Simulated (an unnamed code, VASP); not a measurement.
Two plane-wave programs on NbAs2

```
Nb As
1.0
     4.63738   -1.67160    0.00141
     4.63738    1.67160    0.00141
    -3.79075    0.00000    6.72811
Nb As
2 4
Direct
  0.15692 0.15692 0.19566
  0.84308 0.84308 0.80434
  0.40535 0.40535 0.10829
  0.59465 0.59465 0.89171
  0.85890 0.85890 0.47148
  0.14110 0.14110 0.52852
```

Alike in both runs: functional LDA; k mesh 12 × 12 × 6; occupations gaussian, width 0.1 eV; no spin polarisation.

The unnamed code relaxed the structure, and its values are those at the end. VASP's run is a single point on that final structure, the one shown.

|  | VASP | unnamed code |
| --- | --- | --- |
| version | VASP 6.6.1 | unnamed code |
| potentials or method | VASP PAW LDA potentials, release 64 (Nb_sv, As), cutoff 520 eV | scalar-relativistic, plane waves, PAW |
| valence electrons in the cell | 46 | 86 |

|  | VASP | unnamed code | unnamed code less VASP |
| --- | --- | --- | --- |
| gap on the k mesh at the Fermi level (eV) | none | none | - |
| pressure (GPa) | 0.3 | 0.0 | -0.32 |
| rms of the force components (eV/Å) | 0.010 | 0.000 | -0.0094 |

LDA's correlation is that of Perdew and Zunger in VASP and of Perdew and Wang (1992) in the unnamed code. A gap of «none» marks a metal or a gap that the smearing closes. VASP's potentials hold 46 valence electrons a cell and the unnamed code's 86, so a difference there can come from the potentials and not from the codes.

Run times:

|  | unnamed code | VASP |
| --- | --- | --- |
| wall time | 128 s | not given |
| run on | 4 threads | 1 core |
| processor | Arm Neoverse V2 | Intel Xeon Platinum 8488C (Sapphire Rapids) |
| launch command | `dft run input.yaml --threads 4 --pin off --max-ram 10240MiB --backend cpu --events-out ev --progress --plain --runs-dir out` | `mpirun -np 1 vasp_std > vasp.out` |

Each run was timed once on a shared host, so it is rough. The unnamed code's time covers its whole relaxation, of 8 steps. The unnamed code was a development build. These times show the scale of the cost.
